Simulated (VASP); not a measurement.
# SnSe2 (P-3m1) in VASP: notebook, part 2 of 2

VASP 6.6.1. The steps go on from the part before.

### 5 Relaxation of cell and atoms, PBE+D3(BJ)

This run uses another cell than the first one, of 25.58 Å³/atom.

Contents of INCAR:

```
SYSTEM = SnSe2
  PREC = Accurate
  ENCUT = 600
  EDIFF = 1E-6
  ISMEAR = 0
  SIGMA = 0.01
  LREAL = .False.
  LASPH = .True.
  NELM = 60
  ALGO = Normal
  ISIF = 3
  LWAVE = .False.
  LCHARG = .False.
  GGA = PE
  IVDW = 12
  IBRION = 2
  NSW = 80
  EDIFFG = -0.001
```

Contents of KPOINTS:

```
regular mesh
0
Gamma
  12 12 6
  0 0 0
```

Contents of POSCAR:

```
SnSe2
1.0
    3.8390485956      0.0000000000      0.0000000000
   -1.9195242978      3.3247136102      0.0000000000
    0.0000000000      0.0000000000      6.0116311087
Sn Se
1 2
Direct
    0.0000000000      0.0000000000      0.0000000000
    0.3333333333      0.6666666667      0.2651529961
    0.6666666667      0.3333333333      0.7348470039
```

Started as:

```sh
> cat potpaw_PBE.64/Sn_d/POTCAR potpaw_PBE.64/Se/POTCAR > POTCAR
> mpirun -np 1 vasp_std > vasp.out
```

Wall time 7.6 min (1 thread of Intel Xeon 6975P-C (Granite Rapids), shared host); peak memory 0.35 GiB.

The run converged. Its results:

| Property | Result |
| --- | --- |
| Free energy | -12.8984 eV |
| Relaxed volume | 25.59 Å³/atom |
| Relaxed cell | a = 3.841 Å, b = 3.841 Å, c = 6.007 Å, α = 90.00°, β = 90.00°, γ = 120.00° |
| Space group after relaxing (to 0.1 Å) | P-3m1 (No. 164) |
| Energy gained by relaxing | 0.0 meV/atom |
| Ionic steps | 27 |
| Pressure after relaxing | 0.0 GPa |
| Band gap on the k mesh | 0.34 eV (least direct gap 0.81 eV) |
| Dispersion energy per atom | -0.364 eV |

Final structure:
```
CELL_PARAMETERS angstrom
3.84114 0.00000 0.00000
-1.92057 3.32652 0.00000
0.00000 0.00000 6.00699
ATOMIC_POSITIONS crystal
Sn 0.00000 0.00000 0.00000
Se 0.33333 0.66667 0.26548
Se 0.66667 0.33333 0.73452
```

Levels at points of the mesh, in eV from the valence-band top:
| k point | band 9 | band 10 | band 11 | band 12 | band 13 | band 14 | band 15 | band 16 | band 17 |
| --- | --- | --- | --- | --- | --- | --- | --- | --- | --- |
| (0.00, 0.00, 0.00) | -0.75 | -0.75 | -0.58 | -0.58 | -0.14 | 0.67 | 2.89 | 4.45 | 4.45 |
| (0.50, 0.00, 0.00) | -4.37 | -3.26 | -2.69 | -1.71 | -0.40 | 1.08 | 3.47 | 4.86 | 4.98 |
| (0.00, 0.00, 0.50) | -2.47 | -0.91 | -0.91 | -0.32 | -0.32 | 2.36 | 2.74 | 4.07 | 4.07 |
| (0.50, 0.00, 0.50) | -5.04 | -2.40 | -2.08 | -1.13 | -1.02 | 0.58 | 3.87 | 4.50 | 5.71 |

Caveat: semilocal functionals underestimate gaps, and a narrow one can read as zero; spin-orbit coupling is left out, which moves the levels of the heavy elements. A k mesh can miss the band edges.

### 6 Single point, PBE+D3(BJ)

Contents of INCAR:

```
  ALGO = Normal
  EDIFF = 1E-6
  ENCUT = 500
  GGA = PE
  GGA_COMPAT = F
  ISIF = 2
  ISMEAR = 0
  IVDW = 12
  LASPH = T
  LCHARG = F
  LREAL = F
  LWAVE = F
  NBANDS = 35
  NELM = 120
  PREC = Accurate
  SIGMA = 0.03
```

Contents of KPOINTS:

```
k-points
0
Gamma
  8 8 8
```

Contents of POSCAR:

```
SnSe2
1.0
   -3.8390485965      0.0000000000      0.0000000000
    0.0000000001      6.6494272218      0.0000000000
    1.9195242982     -3.3247136109     -6.0116310912
Sn Se
2 4
Direct
    0.0000000000      0.0000000000      0.0000000000
    0.5000000000      0.5000000000      0.0000000000
    0.8674235016      0.2007568349      0.7348470031
    0.3674235015      0.7007568349      0.7348470031
    0.1325764984      0.7992431651      0.2651529969
    0.6325764984      0.2992431651      0.2651529969
```

Potentials or basis: VASP PAW PBE potentials, release 64 (Sn_d, Se).

Started as:

```sh
> cat potpaw_PBE.64/Sn_d/POTCAR potpaw_PBE.64/Se/POTCAR > POTCAR
> mpirun -np 1 vasp_std > vasp.out
```

OUTCAR:

```text
EDIFF = 1E-6
   ENCUT = 500
   GGA = PE
   ISIF = 2
   ISMEAR = 0
   IVDW = 12
   LASPH = T
   LREAL = F
   NELM = 120
   PREC = Accurate
 IVDW          = 12

 ion  position               nearest neighbor table
   1  0.000  0.000  0.000-   6 2.73   4 2.73   3 2.73   5 2.73   4 2.73   6 2.73
   2  0.500  0.500  0.000-   5 2.73   3 2.73   6 2.73   4 2.73   3 2.73   5 2.73
   3  0.867  0.201  0.735-   2 2.73   1 2.73   2 2.73
   4  0.367  0.701  0.735-   1 2.73   2 2.73   1 2.73
[... 1142 lines left out ...]
  -------------------------------------------------------------------------------------
  Total       0.09618     0.06991     0.05407     0.00000    -0.00473    -0.00000
  in kB       1.00418     0.72983     0.56450     0.00000    -0.04935    -0.00000
  external pressure =        0.77 kB  Pullay stress =        0.00 kB

 VOLUME and BASIS-vectors are now :
 -----------------------------------------------------------------------------
  energy-cutoff  :      500.00
  volume of cell :      153.46
      direct lattice vectors                 reciprocal lattice vectors
    -3.839048597  0.000000000  0.000000000    -0.260481204  0.000000000 -0.083172103
     0.000000000  6.649427222  0.000000000     0.000000000  0.150388893 -0.083172103
     1.919524298 -3.324713611 -6.011631091     0.000000000  0.000000000 -0.166344206

 POSITION                                       TOTAL-FORCE (eV/Angst)
 -----------------------------------------------------------------------------------
      0.00000      0.00000      0.00000         0.000000     -0.000000      0.000000
     -1.91952      3.32471      0.00000        -0.000000     -0.000000     -0.000000
     -1.91952     -1.10824     -4.41763        -0.000000     -0.000358      0.012477
      0.00000      2.21648     -4.41763        -0.000000     -0.000358      0.012477
      0.00000      4.43295     -1.59400         0.000000      0.000358     -0.012477
     -1.91952      1.10824     -1.59400         0.000000      0.000358     -0.012477
 -----------------------------------------------------------------------------------
    total drift:                               -0.000000      0.000000     -0.000000

  FREE ENERGIE OF THE ION-ELECTRON SYSTEM (eV)
  ---------------------------------------------------
  free  energy   TOTEN  =       -25.7960182843 eV

  energy  without entropy=      -25.7960182843  energy(sigma->0) =      -25.79601828
```

OSZICAR:

```text
N       E                     dE             d eps       ncg     rms          rms(c)
DAV:   1     0.497279322267E+03    0.49728E+03   -0.22922E+04 10821   0.168E+03
DAV:   2     0.544353156165E+02   -0.44284E+03   -0.42584E+03 10660   0.457E+02
DAV:   3    -0.198972589992E+02   -0.74333E+02   -0.72017E+02 12572   0.163E+02
DAV:   4    -0.240048777142E+02   -0.41076E+01   -0.40694E+01 12692   0.400E+01
DAV:   5    -0.241090373612E+02   -0.10416E+00   -0.10392E+00 14930   0.690E+00    0.694E+00
DAV:   6    -0.236382958736E+02    0.47074E+00   -0.70169E-01 14591   0.821E+00    0.447E+00
DAV:   7    -0.236111612340E+02    0.27135E-01   -0.30736E-01 12846   0.270E+00    0.144E+00
DAV:   8    -0.236114134437E+02   -0.25221E-03   -0.18850E-02 14751   0.114E+00    0.423E-01
DAV:   9    -0.236124117598E+02   -0.99832E-03   -0.31609E-03 13424   0.325E-01    0.110E-01
DAV:  10    -0.236124378693E+02   -0.26109E-04   -0.27041E-04 13082   0.892E-02    0.409E-02
DAV:  11    -0.236124910689E+02   -0.53200E-04   -0.85819E-05 10408   0.434E-02    0.134E-02
DAV:  12    -0.236124918812E+02   -0.81226E-06   -0.58465E-06 12044   0.142E-02
   1 F= -.25796018E+02 E0= -.25796018E+02  d E =-.176681E-11
```

Wall time 9.2 min (1 thread of Intel Xeon 8259CL, shared host); peak memory 0.69 GiB.

Results:

* Free energy: -25.7960 eV
* Pressure: 0.1 GPa
* Largest force: 0.012 eV/Å
* Band gap on the k mesh: 0.38 eV
* Dispersion energy per atom: -0.364 eV

Forces in eV/Å, atoms in the order of the input:
```
Sn   0.000  0.000  0.000
Sn   0.000  0.000  0.000
Se   0.000  0.000  0.012
Se   0.000  0.000  0.012
Se   0.000  0.000 -0.012
Se   0.000  0.000 -0.012
```

Caveat: semilocal functionals underestimate gaps, and a narrow one can read as zero; spin-orbit coupling is left out, which moves the levels of the heavy elements.

### 7 Summary

```tsv
task	cell	k mesh	cutoff (eV)	smearing	gap on the mesh (eV)	pressure (GPa)	largest force (eV/Å)
single point	a = 3.759, b = 3.759, c = 5.378 Å, angles 90.0, 90.0, 120.0°, 3 atoms, atomic positions A	12 × 12 × 8	520	fermi-dirac 0.15 eV	none	8.1	0.02
single point	a = 3.840, b = 3.840, c = 6.009 Å, angles 90.0, 90.0, 120.0°, 3 atoms, atomic positions B	12 × 12 × 6	520	gaussian 0.01 eV	0.34	0.1	0.01
relaxation of cell and atoms	relaxed to 8 GPa from a = 3.810, b = 3.810, c = 5.637 Å, angles 90.0, 90.0, 120.0°, 3 atoms, atomic positions C	12 × 12 × 8	600	fermi-dirac 0.15 eV	none	8.0	-
relaxation of cell and atoms	relaxed from a = 3.839, b = 3.839, c = 6.012 Å, angles 90.0, 90.0, 120.0°, 3 atoms, atomic positions B	12 × 12 × 6	600	gaussian 0.01 eV	0.34	0.0	-
single point	a = 3.839, b = 6.649, c = 7.133 Å, angles 117.8, 105.6, 90.0°, 6 atoms, atomic positions D	8 × 8 × 8	500	gaussian 0.03 eV	0.38	0.1	0.01
```

Alike in all rows: level PBE+D3(BJ); potentials or basis VASP PAW PBE potentials, release 64 (Sn_d, Se); no spin polarisation.

Caveats: semilocal functionals underestimate gaps, and a narrow one can read as zero; spin-orbit coupling is left out, which moves the levels of the heavy elements; the cell stands under pressure (at least some runs); the cell is relaxed towards a set pressure, so the run minimises the enthalpy, not the energy (at least some runs).

Absolute energies hang on the potentials; compare differences alone.
